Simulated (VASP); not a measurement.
Wanted: the native input for a VASP 6.6.1 run.

```yaml
Task: single point
Functional: PBE
Potentials_or_basis: VASP PAW PBE potentials, release 64 (Sc_sv, B)
Cutoff: 500 eV
k_mesh: 6 × 6 × 6
Occupations: gaussian, width 0.1 eV
Spin: no spin polarisation
Dipole_correction: no
Further_INCAR_settings: ALGO = Normal; EDIFF = 1e-06; NBANDS = 18
```

The structure of ScB3 lies in POSCAR:

```
ScB3
1.0
    0.0000000000      2.6814442604      2.6814442604
    2.6814442604      0.0000000000      2.6814442604
    2.6814442604      2.6814442604      0.0000000000
Sc B
1 3
Direct
    0.0000000000      0.0000000000      0.0000000000
    0.5000000000      0.5000000000      0.5000000000
    0.2500000000      0.2500000000      0.2500000000
    0.7500000000      0.7500000000      0.7500000000
```

One way to write it, as run:

INCAR

```
SYSTEM = ScB3
ALGO     = Normal         ! electronic algorithm
EDIFF    = 1E-6           ! SCF threshold, eV
ENCUT    = 500            ! plane-wave cutoff, eV
GGA      = PE             ! functional
GGA_COMPAT= .False.      
ISIF     = 2              ! what is computed and relaxed
ISMEAR   = 0              ! smearing method
LASPH    = .True.         ! aspherical terms in the spheres
LCHARG   = .False.        ! write CHGCAR
LREAL    = .False.        ! projectors in reciprocal space
LWAVE    = .False.        ! write WAVECAR
NBANDS   = 18             ! bands
NELM     = 120            ! most SCF steps
PREC     = Accurate       ! precision mode
SIGMA    = 0.1            ! smearing width, eV
```

KPOINTS

```
k-points
0
Gamma
  6 6 6
  0 0 0
```

Potentials or basis: VASP PAW PBE potentials, release 64 (Sc_sv, B).

Launch:

```console
$ cat potpaw_PBE.64/Sc_sv/POTCAR potpaw_PBE.64/B/POTCAR > POTCAR
$ mpirun -np 1 vasp_std > vasp.out
```

Results of the run:

* Pressure: 0.3 GPa
* Band gap on the k mesh: zero (bands 10 and 11 overlap by 2.59 eV)

Run time: 12 s on 1 thread of Intel Xeon 8481C, with other jobs on the host, peak memory 0.16 GiB.
